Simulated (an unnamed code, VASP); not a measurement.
One calculation of Hf, two programs

INCAR

```
ALGO = Normal ; EDIFF = 1E-6
ENCUT = 520 ; GGA = PE
ISIF = 2 ; ISMEAR = 0
LASPH = T ; LCHARG = F
LREAL = F ; LWAVE = F
NBANDS = 17 ; NELM = 100
PREC = Accurate ; SIGMA = 0.1
```

Contents of KPOINTS:

```
k-points
0
Gamma
  12 12 7
```

File POSCAR:

```
Hf
1.0
    3.2046131816      0.0000000000      0.0000000000
   -1.6023065908      2.7752764246      0.0000000000
    0.0000000000      0.0000000000      5.0684728985
Hf
2
Direct
    0.3333333333      0.6666666667      0.2500000000
    0.6666666667      0.3333333333      0.7500000000
```

Input for the unnamed code:

```yaml
crystal:
  lattice:
    - [3.2046131816, 0.0, 0.0]
    - [-1.6023065908, 2.7752764246, 0.0]
    - [0.0, 0.0, 5.0684728985]
  atoms:
    - { symbol: Hf, position: [0.3333333333, 0.6666666667, 0.25] }
    - { symbol: Hf, position: [0.6666666667, 0.3333333333, 0.75] }
basis:
  ecutwfc: 420
kpoints:
  mp_grid: { grid: [12, 12, 7] }
hamiltonian:
  xc: pbe
scf:
  occupations: { method: gaussian, width: 0.1 }
output:
  forces: true
  stress: true
  eigenvalues: true
```

Alike in both runs: task single point; functional PBE; k mesh 12 × 12 × 7; occupations gaussian, width 0.1 eV; no spin polarisation.

|  | VASP | unnamed code |
| --- | --- | --- |
| version | VASP 6.6.1 | unnamed code |
| potentials or method | VASP PAW PBE potentials, release 64 (Hf_pv) | scalar-relativistic, plane waves, PAW |
| plane-wave cutoff (eV) | 520 | 420 |
| valence electrons in the cell | 20 | 52 |

|  | VASP | unnamed code | unnamed code less VASP |
| --- | --- | --- | --- |
| gap on the k mesh at the Fermi level (eV) | none | none | - |
| pressure (GPa) | -0.4 | 0.0 | +0.44 |
| traceless stress, the component that is largest in VASP (GPa) | -0.06 | 0.01 | +0.072 |

A gap of «none» marks a metal or a gap that the smearing closes. With one functional, cell and mesh, what is left measures potentials, basis and numerics. VASP's potentials hold 20 valence electrons a cell and the unnamed code's 52, so a difference there can come from the potentials and not from the codes.

Spin-orbit coupling is off throughout.

Run times:

- unnamed code: 1.1 s of wall time on 4 threads of an Arm Neoverse V2, started by `dft run input.yaml --threads 4 --pin off --max-ram 8192MiB --backend cpu --events-out ev --progress --plain --runs-dir out`.

Each time is that of a single run on a shared host, so it is rough. A time includes anything else that the run computed. The unnamed code was a development build.
